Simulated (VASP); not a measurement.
Set up this calculation in VASP 6.6.1, as the native input.

* Task: single point
* Functional: PBEsol
* Potentials or basis: VASP PAW PBE potentials, release 64 (Pd)
* Cutoff: 500 eV
* k mesh: 13 × 13 × 4
* Occupations: fermi-dirac, width 0.05 eV
* Spin: collinear spin
* Starting moments: [0.5, 0.5, 0.5, 0.5] μB
* Dipole correction: no
* Further INCAR settings: ALGO = Normal; EDIFF = 1e-06; NBANDS = 32

The structure of Pd lies in POSCAR:

```
Pd
1.0
    2.7315210753      0.0000000000      0.0000000000
   -1.3657605376      2.3655666422      0.0000000000
    0.0000000000      0.0000000000      9.0278102121
Pd
4
Direct
    1.0000000000      1.0000000000      1.0000000000
    1.0000000000      0.0000000000      0.5000000000
    0.3333333333      0.6666666667      0.2500000000
    0.6666666667      0.3333333333      0.7500000000
```

This isn't the form of Pd at room conditions, which is fcc.

These files were run (other wordings do the same):

INCAR

```
SYSTEM = Pd
  PREC = Accurate
  ENCUT = 500
  EDIFF = 1E-6
  ISMEAR = -1
  SIGMA = 0.05
  LREAL = .False.
  LASPH = .True.
  NELM = 200
  ALGO = Normal
  ISIF = 2
  LWAVE = .False.
  LCHARG = .True.
  ISPIN = 2
  MAGMOM = 0.5 0.5 0.5 0.5
  LORBIT = 11
  LMAXMIX = 4
  GGA = PS
  LELF = .True.
  LVHAR = .True.
  NBANDS = 32
  GGA_COMPAT = .False.
```

KPOINTS

```
regular mesh
0
Gamma
  13 13 4
  0 0 0
```

Potentials or basis: VASP PAW PBE potentials, release 64 (Pd).

Launch:

```bash
$ cat potpaw_PBE.64/Pd/POTCAR > POTCAR
$ mpirun -np 1 vasp_std > vasp.out
```

Results of the run:

| Quantity | Value |
| --- | --- |
| Pressure | -0.3 GPa |
| Band gap on the k mesh | zero (filled and empty bands overlap) |
| Net moment | 0.00 μB per cell |
| Valence electrons inside the program's atomic spheres | Pd 9.45 |

Caveat: the PAW data sets were made with another functional, which shifts forces and pressure a little.

It took 4.5 min on 1 thread of Oxide Virtual Turin-like Processor, with other jobs on the host, peak memory 0.26 GiB.
